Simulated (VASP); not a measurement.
# HgOs (Pm-3m) in VASP: relaxation of cell and atoms with PBE

Aim: the relaxation of cell and atoms of HgOs with PBE.

Program: VASP 6.6.1. These are calculated values, not measurements. Logs are shortened: lines on timing, memory, paths and dates and some standing lists are left out, and cuts for length are marked.

## (1) The cell of the first run

It takes space group Pm-3m (No. 221, cubic). The conventional cell has a = 3.246 Å, b = 3.246 Å, c = 3.246 Å, α = 90.00°, β = 90.00°, γ = 90.00°. Hg (site symmetry m-3m) has 8 Os at 2.81 Å and 6 Hg at 3.25 Å within 3.7 Å. Os (site symmetry m-3m) has 8 Hg at 2.81 Å and 6 Os at 3.25 Å within 3.7 Å.

## (2) Relaxation of cell and atoms, PBE

INCAR reads:

```
PREC     = Accurate       # precision mode
ENCUT    = 600            # plane-wave cutoff, eV
EDIFF    = 1E-7           # SCF threshold, eV
ISMEAR   = 0              # smearing method
SIGMA    = 0.1            # smearing width, eV
LREAL    = False          # projectors in reciprocal space
LASPH    = True           # aspherical terms in the spheres
NELM     = 100            # most SCF steps
ALGO     = Fast           # electronic algorithm
ISIF     = 3              # what is computed and relaxed
LWAVE    = False          # write WAVECAR
LCHARG   = False          # write CHGCAR
GGA      = PE             # functional
IBRION   = 2              # ionic algorithm
NSW      = 100            # ionic steps
EDIFFG   = -0.01          # ionic threshold
```

KPOINTS reads:

```
regular mesh
0
Gamma
  18 18 18
```

POSCAR reads:

```
HgOs
1.0
    3.2464151518      0.0000000000      0.0000000000
    0.0000000000      3.2464151518      0.0000000000
    0.0000000000      0.0000000000      3.2464151518
Hg Os
1 1
Direct
    0.0000000000      0.0000000000      0.0000000000
    0.5000000000      0.5000000000      0.5000000000
```

Potentials or basis: VASP PAW PBE potentials, release 64 (Hg, Os).

The run is started by

```console
cat potpaw_PBE.64/Hg/POTCAR potpaw_PBE.64/Os/POTCAR > POTCAR
mpirun -np 1 vasp_std > vasp.out
```

OUTCAR:

```text
PREC = Accurate
   ENCUT = 600
   EDIFF = 1E-7
   ISMEAR = 0
   LREAL = False
   LASPH = True
   NELM = 100
   ISIF = 3
   GGA = PE
   IBRION = 2
   NSW = 100
   EDIFFG = -0.01

 ion  position               nearest neighbor table
   1  0.000  0.000  0.000-   2 2.81   2 2.81   2 2.81   2 2.81   2 2.81   2 2.81   2 2.81   2 2.81

   2  0.500  0.500  0.500-   1 2.81   1 2.81   1 2.81   1 2.81   1 2.81   1 2.81   1 2.81   1 2.81

  LATTYP: Found a simple cubic cell.
 ALAT       =     3.2464151518

  Lattice vectors:

 A1 = (   3.2464151518,   0.0000000000,   0.0000000000)
 A2 = (   0.0000000000,   3.2464151518,   0.0000000000)
 A3 = (   0.0000000000,   0.0000000000,   3.2464151518)

Analysis of symmetry for initial positions (statically):
=====================================================================
 Subroutine PRICEL returns:
 Original cell was already a primitive cell.

 Routine SETGRP: Setting up the symmetry group for a
 simple cubic supercell.

 Subroutine GETGRP returns: Found 48 space group operations
 (whereof 48 operations were pure point group operations)
 out of a pool of 48 trial point group operations.

The static configuration has the point symmetry O_h .

Analysis of symmetry for dynamics (positions and initial velocities):
=====================================================================
 Subroutine PRICEL returns:
 Original cell was already a primitive cell.

 Routine SETGRP: Setting up the symmetry group for a
 simple cubic supercell.

 Subroutine GETGRP returns: Found 48 space group operations
 (whereof 48 operations were pure point group operations)
 out of a pool of 48 trial point group operations.

The dynamic configuration has the point symmetry O_h .

 Subroutine INISYM returns: Found 48 space group operations
 (whereof 48 operations are pure point group operations),
 and found     1 'primitive' translations

----------------------------------------------------------------------------------------

                                     Primitive cell

  volume of cell :      34.2147

  direct lattice vectors                    reciprocal lattice vectors
     3.246415152  0.000000000  0.000000000     0.308032076  0.000000000  0.000000000
     0.000000000  3.246415152  0.000000000     0.000000000  0.308032076  0.000000000
     0.000000000  0.000000000  3.246415152     0.000000000  0.000000000  0.308032076

  length of vectors
     3.246415152  3.246415152  3.246415152     0.308032076  0.308032076  0.308032076

  position of ions in fractional coordinates (direct lattice)
     0.000000000  0.000000000  0.000000000
     0.500000000  0.500000000  0.500000000

[... 101 lines left out ...]
   GGA     = PE    functional components
   LHFCALC =     F    Hartree Fock is set to
   AEXX    =    0.0000 exact exchange contribution
   IVDW    =     0    specifies the selected vdW correction
   LEPSILON=     F    determine dielectric tensor
   LRPA    =     F    only Hartree local field effects (RPA)
 conjugate gradient relaxation of ions
 non-spin polarized calculation
 RMM-DIIS sequential band-by-band and
 Gauss-broadening in eV      SIGMA  =   0.10
  energy-cutoff  :      600.00
  volume of cell :       34.21
 maximum number of plane-waves:      1189
 NGX is ok and might be reduce to    28

--------------------------------------- Ionic step        1  -------------------------------------------

 number of electron      19.9999999 magnetization

 Free energy of the ion-electron system (eV)
  ---------------------------------------------------
  ext. energy  EPLUGINS =         0.00000000
  ---------------------------------------------------
  free energy    TOTEN  =        -8.82828806 eV

  energy without entropy =       -8.80517917  energy(sigma->0) =       -8.81673361

------------------------ aborting loop because EDIFF is reached ----------------------------------------

  FORCE on cell =-STRESS in cart. coord.  units (eV):
  Direction    XX          YY          ZZ          XY          YZ          ZX
  --------------------------------------------------------------------------------------
  -------------------------------------------------------------------------------------
  Total        0.3847810      0.3847810      0.3847810     -0.0000000     -0.0000000      0.0000000
  in kB       18.0182282     18.0182282     18.0182282     -0.0000000     -0.0000000      0.0000000
  external PRESSURE =      18.0182282 kB  Pullay stress =       0.0000000 kB
[... 59 lines left out ...]
--------------------------------------- Ionic step        3  -------------------------------------------

 number of electron      19.9999998 magnetization

 Free energy of the ion-electron system (eV)
  ---------------------------------------------------
  ext. energy  EPLUGINS =         0.00000000
  ---------------------------------------------------
  free energy    TOTEN  =        -8.83002977 eV

  energy without entropy =       -8.80637705  energy(sigma->0) =       -8.81820341

 E-fermi :   5.7964     XC(G=0): -12.7582

 val. band max:        5.7954165104   @ k =   0.3889   0.1667   0.0000
 cond. band min:       5.7990142061   @ k =   0.1667   0.1111   0.1111
 fundamental gap:      0.0035976957
 Fermi energy:         5.7964419308

 k-point     1 :       0.0000    0.0000    0.0000
  band No.  band energies     occupation
      1      -4.5282      2.00000
      2      -2.6625      2.00000
      3      -2.6625      2.00000
      4      -1.2513      2.00000
      5      -1.2513      2.00000
      6      -1.2513      2.00000
      7       3.8172      2.00000
      8       3.8172      2.00000
      9       6.1790      0.00000
     10       6.1790      0.00000
     11       6.1790      0.00000
     12      11.7151      0.00000
     13      11.7151      0.00000
     14      11.7151      0.00000
[... 377 lines left out ...]
      1      -2.7165      2.00000
      2      -2.2048      2.00000
      3      -1.7729      2.00000
      4      -1.4769      2.00000
      5      -1.1670      2.00000
      6      -1.1216      2.00000
      7       3.0118      2.00000
      8       3.3154      2.00000
      9       4.4690      2.00000
     10       4.5697      2.00000
     11       5.8246      0.69057
     12       7.4464      0.00000
     13      14.0153      0.00000
     14      16.2210      0.00000

 [... further k-points ...]

------------------------ aborting loop because EDIFF is reached ----------------------------------------

  FORCE on cell =-STRESS in cart. coord.  units (eV):
  Direction    XX          YY          ZZ          XY          YZ          ZX
  --------------------------------------------------------------------------------------
  -------------------------------------------------------------------------------------
  Total        0.0004508      0.0004508      0.0004508      0.0000000     -0.0000000      0.0000000
  in kB        0.0209174      0.0209174      0.0209174      0.0000000     -0.0000000      0.0000000
  external PRESSURE =       0.0209174 kB  Pullay stress =       0.0000000 kB
[... 17 lines left out ...]
  FREE ENERGIE OF THE ION-ELECTRON SYSTEM (eV)
  ---------------------------------------------------
  free  energy   TOTEN  =        -8.8300297651 eV

  energy  without entropy=       -8.8063770466  energy(sigma->0) =       -8.81820341

 reached required accuracy - stopping structural energy minimisation
```

OSZICAR:

```text
N       E                     dE             d eps       ncg     rms          rms(c)
DAV:   1     0.160456664093E+03    0.16046E+03   -0.11462E+04  6224   0.158E+03
[... 31 lines left out ...]
RMM:   3    -0.883022421748E+01    0.46888E-02   -0.18947E-02  6160   0.103E+00    0.492E-01
RMM:   4    -0.883004991549E+01    0.17430E-03   -0.14112E-03  6160   0.440E-01    0.283E-01
RMM:   5    -0.883002063731E+01    0.29278E-04   -0.35247E-04  6187   0.155E-01    0.396E-02
RMM:   6    -0.883002757380E+01   -0.69365E-05   -0.49529E-05  6218   0.821E-02    0.178E-02
RMM:   7    -0.883002973978E+01   -0.21660E-05   -0.11369E-05  6220   0.266E-02    0.709E-03
RMM:   8    -0.883002970474E+01    0.35045E-07   -0.18984E-06  6154   0.146E-02    0.286E-03
RMM:   9    -0.883002976515E+01   -0.60408E-07   -0.48173E-07  4301   0.517E-03
   3 F= -.88300298E+01 E0= -.88182034E+01  d E =-.174171E-02
```

Wall time 4.5 min (1 thread of Intel Xeon 6975P-C (Granite Rapids), shared host); peak memory 0.29 GiB.

Results:

- Free energy: -8.8300 eV
- Relaxed volume: 17.27 Å³/atom
- Relaxed cell: a = 3.256 Å, b = 3.256 Å, c = 3.256 Å, α = 90.00°, β = 90.00°, γ = 90.00°
- Space group after relaxing (to 0.1 Å): Pm-3m (No. 221)
- Energy gained by relaxing: 0.9 meV/atom
- Ionic steps: 3
- Pressure after relaxing: 0.0 GPa
- Band gap on the k mesh: zero (bands 10 and 11 overlap by 1.82 eV)

Step by step:
| step | energy change (eV) | largest force (eV/Å) | pressure (GPa) | volume (Å³) |
| --- | --- | --- | --- | --- |
| 1 | 0.0000 | 0.0000 | 1.80 | 34.21 |
| 2 | 0.0052 | 0.0000 | -3.34 | 35.18 |
| 3 | -0.0017 | 0.0000 | 0.00 | 34.53 |

Final structure:
```yaml
crystal:
  lattice:
    - [3.25640, 0.00000, 0.00000]
    - [0.00000, 3.25640, 0.00000]
    - [0.00000, 0.00000, 3.25640]
  atoms:
    - { symbol: Hg, position: [0.00000, 0.00000, 0.00000] }
    - { symbol: Os, position: [0.50000, 0.50000, 0.50000] }
```

Caveat: spin-orbit coupling is left out, which moves the levels of the heavy elements.
